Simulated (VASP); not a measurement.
Input of a VASP 6.6.1 run:

POSCAR

```
Ru
1.0
   -1.5916353063      1.5916353063      1.5916353063
    1.5916353063     -1.5916353063      1.5916353063
    1.5916353063      1.5916353063     -1.5916353063
Ru
1
Direct
    0.0000000000      0.0000000000      0.0000000000
```

The input INCAR.step1:

```
SYSTEM = Ru
PREC = Accurate
ENCUT = 520
ISMEAR = -1
SIGMA = 0.05
LREAL = .False.
LASPH = .True.
NELM = 150
ISPIN = 2
MAGMOM = 1.333
LMAXMIX = 4
NBANDS = 17
GGA = PE
ALGO = Normal
EDIFF = 1E-4
LWAVE = .True.
LCHARG = .False.
```

INCAR.step2

```
SYSTEM = Ru
PREC = Accurate
ENCUT = 520
EDIFF = 1E-7
ISMEAR = -1
SIGMA = 0.05
LREAL = .False.
LASPH = .True.
NELM = 150
ALGO = Normal
ISIF = 2
LWAVE = .False.
LCHARG = .True.
ISPIN = 2
MAGMOM = 1.333
LORBIT = 11
LMAXMIX = 4
METAGGA = R2SCAN
LMIXTAU = .True.
LELF = .True.
LVHAR = .True.
NBANDS = 17
ISTART = 1
```

File KPOINTS:

```
Automatic mesh
0
Gamma
  24 24 24
  0 0 0
```

Potentials or basis: VASP PAW PBE potentials, release 64 (Ru_pv).

Run with:

```sh
$ cat potpaw_PBE.64/Ru_pv/POTCAR > POTCAR
$ cp INCAR.step1 INCAR
$ mpirun -np 1 vasp_std > vasp.out
$ cp INCAR.step2 INCAR
$ mpirun -np 1 vasp_std > vasp.out
```

Problem. Estimate the site moments.

Solution. Ru +1.63 μB.

Problem. Predict the net moment.

Solution. 1.61 μB per cell.

Caveat: the cell stands under tension.

The r2SCAN single point behind this took 9.2 min on one MPI rank of Intel Xeon Platinum 8259CL (Skylake/Cascade Lake). The host was shared with other jobs, which can slow a run.
